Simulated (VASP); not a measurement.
# Al9N in VASP: further runs, part 2 of 2

VASP 6.6.1. The steps go on from the part before.

### Step 3. Single point, PBE

INCAR

```
ALGO = Normal ; DIPOL = 0.5 0.5 0.419
EDIFF = 1E-6 ; ENCUT = 520
GGA = PE ; IDIPOL = 3
ISIF = 2 ; ISMEAR = 0
LASPH = T ; LCHARG = F
LDIPOL = T ; LREAL = F
LWAVE = F ; NBANDS = 27
NELM = 80 ; PREC = Accurate
SIGMA = 0.1
```

KPOINTS

```
k-points
0
Gamma
  9 9 1
```

POSCAR

```
Al9N
1.0
    2.8535431553      0.0000000000      0.0000000000
   -1.4267715776      2.4712408633      0.0000000000
    0.0000000000      0.0000000000     34.2605581613
Al N
9 1
Direct
    0.3333333333      0.6666666667      0.1167523302
    0.0000000000      0.0000000000      0.1852090271
    0.6666666667      0.3333333333      0.2536657239
    0.0000000000      0.0000000000      0.3221224208
    0.3333333333      0.6666666667      0.3899858396
    0.0000000000      0.0000000000      0.4578168550
    0.6666666667      0.3333333333      0.5268325041
    0.0000000000      0.0000000000      0.5950901740
    0.3333333333      0.6666666667      0.6643370506
    0.6666666667      1.3333333333      0.6765388597
```

Potentials or basis: VASP PAW PBE potentials, release 64 (Al, N).

The run is started by

```sh
> cat potpaw_PBE.64/Al/POTCAR potpaw_PBE.64/N/POTCAR > POTCAR
> mpirun -np 1 vasp_std > vasp.out
```

OUTCAR:

```text
EDIFF = 1E-6
   ENCUT = 520
   GGA = PE
   ISIF = 2
   ISMEAR = 0
   LASPH = T
   LREAL = F
   NELM = 80
   PREC = Accurate

 ion  position               nearest neighbor table
   1  0.333  0.667  0.117-   2 2.87   2 2.87   2 2.87
   2  0.000  0.000  0.185-   3 2.87   3 2.87   3 2.87   1 2.87   1 2.87   1 2.87
   3  0.667  0.333  0.254-   2 2.87   2 2.87   2 2.87   4 2.87   4 2.87   4 2.87
   4  0.000  0.000  0.322-   5 2.85   5 2.85   5 2.85   3 2.87   3 2.87   3 2.87
   5  0.333  0.667  0.390-   6 2.85   6 2.85   6 2.85   4 2.85   4 2.85   4 2.85
   6  0.000  0.000  0.458-   5 2.85   5 2.85   5 2.85   7 2.88   7 2.88   7 2.88
   7  0.667  0.333  0.527-   8 2.86   8 2.86   8 2.86   6 2.88   6 2.88   6 2.88
   8  0.000  0.000  0.595-   7 2.86   7 2.86   7 2.86   9 2.89   9 2.89   9 2.89
   9  0.333  0.667  0.664-  10 1.70  10 1.70  10 1.70   8 2.89   8 2.89   8 2.89
  10  0.667  0.333  0.677-   9 1.70   9 1.70   9 1.70

  LATTYP: Found a hexagonal cell.
 ALAT       =     2.8535431553
 C/A-ratio  =    12.0063220693

  Lattice vectors:

 A1 = (   2.8535431553,   0.0000000000,   0.0000000000)
 A2 = (  -1.4267715776,   2.4712408633,   0.0000000000)
 A3 = (   0.0000000000,   0.0000000000,  34.2605581613)

Analysis of symmetry for initial positions (statically):
=====================================================================
 Subroutine PRICEL returns:
 Original cell was already a primitive cell.

 Routine SETGRP: Setting up the symmetry group for a
 hexagonal supercell.

 Subroutine GETGRP returns: Found  6 space group operations
 (whereof  6 operations were pure point group operations)
 out of a pool of 24 trial point group operations.

The static configuration has the point symmetry C_3v.

Analysis of symmetry for dynamics (positions and initial velocities):
=====================================================================
 Subroutine PRICEL returns:
 Original cell was already a primitive cell.

 Routine SETGRP: Setting up the symmetry group for a
 hexagonal supercell.

 Subroutine GETGRP returns: Found  6 space group operations
 (whereof  6 operations were pure point group operations)
 out of a pool of 24 trial point group operations.

The dynamic configuration has the point symmetry C_3v.

 Subroutine INISYM returns: Found  6 space group operations
 (whereof  6 operations are pure point group operations),
 and found     1 'primitive' translations

----------------------------------------------------------------------------------------

                                     Primitive cell

  volume of cell :     241.5983

  direct lattice vectors                    reciprocal lattice vectors
     2.853543155  0.000000000  0.000000000     0.350441520  0.202327506  0.000000000
    -1.426771578  2.471240863  0.000000000     0.000000000  0.404655012  0.000000000
     0.000000000  0.000000000 34.260558161     0.000000000  0.000000000  0.029188083

  length of vectors
     2.853543155  2.853543155 34.260558161     0.404655012  0.404655012  0.029188083

  position of ions in fractional coordinates (direct lattice)
     0.333333333  0.666666667  0.116752330
[... 66 lines left out ...]
   dimension x,y,z NGX =    24 NGY =   24 NGZ =  256
   dimension x,y,z NGXF=    48 NGYF=   48 NGZF=  512
   ions per type =               9   1
   NGX,Y,Z   is equivalent  to a cutoff of  13.98, 13.98, 12.42 a.u.
   NGXF,Y,Z  is equivalent  to a cutoff of  27.96, 27.96, 24.84 a.u.
 SYSTEM =  unknown system
   PREC   = accura    normal or accurate (medium, high low for compatibility)
   ISTART =      0    job   : 0-new  1-cont  2-samecut
   ICHARG =      2    charge: 1-file 2-atom 10-const
   ISPIN  =      1    spin polarized calculation?
   LNONCOLLINEAR =      F non collinear calculations
   LSORBIT =      F    spin-orbit coupling
   LASPH  =      T    aspherical Exc in radial PAW
   ENCUT  =  520.0 eV  38.22 Ry    6.18 a.u.   5.31  5.31 63.70*2*pi/ulx,y,z
   NELM   =     80;   NELMIN=  2; NELMDL= -5     # of ELM steps
   EDIFF  = 0.1E-05   stopping-criterion for ELM
   LREAL  =      F    real-space projection
   EDIFFG = 0.1E-04   stopping-criterion for IOM
   NSW    =      0    number of steps for IOM
   IBRION =     -1    ionic relax: 0-MD 1-quasi-New 2-CG
   NFREE  =      0    steps in history (QN), initial steepest desc. (CG)
   ISIF   =      2    stress and relaxation
   ISYM   =      2    0-nonsym 1-usesym 2-fastsym
   POTIM  = 0.5000    time-step for ionic-motion
   TEBEG  =    0.0;   TEEND  =   0.0 temperature during run
   PSTRESS=    0.0 pullay stress
   NELECT =      32.0000    total number of electrons
   NUPDOWN=      -1.0000    fix difference up-down
   EMIN   =  10.00;   EMAX   =-10.00  energy-range for DOS
   EFERMI =   0.00;   METHOD = LEGACY
   ISMEAR =     0;   SIGMA  =   0.10  broadening in eV -4-tet -1-fermi 0-gaus
   EFERMI_NEDOS =   21; number of points for ismear=-14 and -15
   IALGO  =     38    algorithm
   IMIX   =      4    mixing-type and parameters
     AMIX     =   0.40;   BMIX     =  1.00
     AMIX_MAG =   1.60;   BMIX_MAG =  1.00
  volume/ion in A,a.u.               =      24.16       163.04
  Fermi-wavevector in a.u.,A,eV,Ry     =   0.834501  1.576978  9.474986  0.696392
  Thomas-Fermi vector in A             =   1.947903
   LORBIT       =      0    0 simple, 1 ext, 2 COOP (PROOUT), +10 PAW based schemes
   GGA     = PE    functional components
   LHFCALC =     F    Hartree Fock is set to
   AEXX    =    0.0000 exact exchange contribution
   IVDW    =     0    specifies the selected vdW correction
   LEPSILON=     F    determine dielectric tensor
   LRPA    =     F    only Hartree local field effects (RPA)
 non-spin polarized calculation
 Gauss-broadening in eV      SIGMA  =   0.10
  energy-cutoff  :      520.00
  volume of cell :      241.60
 maximum number of plane-waves:      6547
 NGX is ok and might be reduce to    24

 dipolmoment           0.000000      0.000000     -0.018783 electrons x Angstroem

 number of electron      31.9999998 magnetization

 dipolmoment           0.000000      0.000000      0.081608 electrons x Angstroem

 Free energy of the ion-electron system (eV)
  ---------------------------------------------------
  ext. energy  EPLUGINS =         0.00000000
  ---------------------------------------------------
  free energy    TOTEN  =       -41.78712944 eV

  energy without entropy =      -41.77281252  energy(sigma->0) =      -41.77997098

 E-fermi :   2.9760     XC(G=0):  -6.9397

 val. band max:        2.9110257386   @ k =   0.3333   0.0000   0.0000
 cond. band min:       2.9761083842   @ k =   0.3333   0.3333   0.0000
 fundamental gap:      0.0650826455
 Fermi energy:         2.9759647660

 k-point     1 :       0.0000    0.0000    0.0000
  band No.  band energies     occupation
      1     -12.5744      2.00000
      2      -8.0684      2.00000
      3      -7.7613      2.00000
      4      -7.3363      2.00000
      5      -6.7014      2.00000
      6      -5.9071      2.00000
[... 349 lines left out ...]
     26       5.0746      0.00000
     27       5.2379      0.00000

------------------------ aborting loop because EDIFF is reached ----------------------------------------

 vacuum level on the upper side and lower side of the slab       (xc-potential included)         0.791        -1.210

  FORCE on cell =-STRESS in cart. coord.  units (eV):
  Direction    XX          YY          ZZ          XY          YZ          ZX
  --------------------------------------------------------------------------------------
  -------------------------------------------------------------------------------------
  Total        8.7067485      8.7067485      3.4001779      0.0000000     -0.0000000     -0.0000000
  in kB       57.7394477     57.7394477     22.5485314      0.0000000     -0.0000000     -0.0000000
  external PRESSURE =      46.0091423 kB  Pullay stress =       0.0000000 kB

 VOLUME and BASIS-vectors are now :
 -----------------------------------------------------------------------------
  energy-cutoff  :      520.00
  volume of cell :      241.60
      direct lattice vectors                 reciprocal lattice vectors
     2.853543155  0.000000000  0.000000000     0.350441520  0.202327506  0.000000000
    -1.426771578  2.471240863  0.000000000     0.000000000  0.404655012  0.000000000
     0.000000000  0.000000000 34.260558161     0.000000000  0.000000000  0.029188083

 POSITION                                       TOTAL-FORCE (eV/Angst)
 -----------------------------------------------------------------------------------
     -0.00000      1.64749      4.00000        -0.000000     -0.000000     -0.110807
      0.00000      0.00000      6.34536        -0.000000     -0.000000      0.012550
      1.42677      0.82375      8.69073        -0.000000      0.000000      0.018723
      0.00000      0.00000     11.03609        -0.000000     -0.000000     -0.112476
     -0.00000      1.64749     13.36113        -0.000000      0.000000      0.113083
      0.00000      0.00000     15.68506        -0.000000     -0.000000      0.111587
      1.42677      0.82375     18.04958         0.000000     -0.000000     -0.217367
      0.00000      0.00000     20.38812         0.000000     -0.000000     -0.552889
     -0.00000      1.64749     22.76056        -0.000000     -0.000000      0.736812
      1.42677      0.82375     23.17860         0.000000      0.000000      0.000783
 -----------------------------------------------------------------------------------
    total drift:                               -0.000000      0.000000      0.000645

  FREE ENERGIE OF THE ION-ELECTRON SYSTEM (eV)
  ---------------------------------------------------
  free  energy   TOTEN  =       -41.7871294392 eV

  energy  without entropy=      -41.7728125166  energy(sigma->0) =      -41.77997098

 vacuum level on the upper side and lower side of the slab         8.983         6.908
```

Run time: 7.7 min. Hardware: 1 thread of Intel Xeon Platinum 8375C at 2.90GHz (Ice Lake), shared host; peak memory 0.37 GiB.

Results:

* Free energy: -41.7871 eV
* Largest force: 0.737 eV/Å
* Band gap on the k mesh: zero (bands 16 and 17 overlap by 3.01 eV)

Forces on the atoms (eV/Å):
```
Al   0.000  0.000 -0.111
Al   0.000  0.000  0.013
Al   0.000  0.000  0.019
Al   0.000  0.000 -0.112
Al   0.000  0.000  0.113
Al   0.000  0.000  0.112
Al   0.000  0.000 -0.217
Al   0.000  0.000 -0.553
Al   0.000  0.000  0.737
N    0.000  0.000  0.001
```

Levels at points of the mesh, in eV from the Fermi level:
```csv
k point,band 11,band 12,band 13,band 14,band 15,band 16,band 17,band 18,band 19,band 20
"(0.00, 0.00, 0.00)",-3.17,-1.87,-1.00,-1.00,-0.45,1.12,2.68,3.90,4.86,5.90
```

### Step 4. Single point, PBE

Changes to INCAR since step 3:

```diff
@@ -1,3 +1,3 @@
 ALGO = Normal ; DIPOL = 0.5 0.5 0.419
-EDIFF = 1E-6 ; ENCUT = 520
+EDIFF = 1E-7 ; ENCUT = 520
 GGA = PE ; IDIPOL = 3
```

KPOINTS is that of step 3.

Changes to POSCAR since step 3:

```diff
@@ -17,2 +17,2 @@
     0.3333333333      0.6666666667      0.6643370506
-    0.6666666667      1.3333333333      0.6765388597
+    1.0000000000      1.0000000000      0.6745860420
```

The run is started by

```sh
> cat potpaw_PBE.64/Al/POTCAR potpaw_PBE.64/N/POTCAR > POTCAR
> mpirun -np 1 vasp_std > vasp.out
```

Wall time 8.3 min (1 thread of Intel Xeon Platinum 8375C at 2.90GHz (Ice Lake), shared host); peak memory 0.37 GiB.

The run converged. Its results:

| Property | Result |
| --- | --- |
| Free energy | -42.0332 eV |
| Largest force | 0.261 eV/Å |
| Band gap on the k mesh | zero (bands 16 and 17 overlap by 3.10 eV) |

Forces on the atoms (eV/Å):
```
Al   0.000  0.000 -0.090
Al   0.000  0.000  0.025
Al   0.000  0.000 -0.011
Al   0.000  0.000 -0.126
Al   0.000  0.000  0.126
Al   0.000  0.000  0.129
Al   0.000  0.000 -0.261
Al   0.000  0.000 -0.052
Al   0.000  0.000  0.254
N    0.000  0.000  0.006
```

Levels at points of the mesh, in eV from the Fermi level:
```tsv
k point	band 13	band 14	band 15	band 16	band 17	band 18
(0.00, 0.00, 0.00)	-1.72	-1.72	-0.49	1.12	2.69	3.88
```

### Step 5. Summary

```csv
cell,gap on the mesh (eV),largest force (eV/Å)
"as given, atomic positions A",none,0.36
"as given, atomic positions B",none,0.74
"as given, atomic positions C",none,0.26
```

Alike in all rows: task single point; level PBE; potentials or basis VASP PAW PBE potentials, release 64 (Al, N); no spin polarisation; k mesh 9 × 9 × 1; cutoff (eV) 520; smearing gaussian 0.1 eV.

Absolute energies hang on the potentials; compare differences alone.

The gap in the log of VASP goes by the Fermi energy; the results here count the filled bands.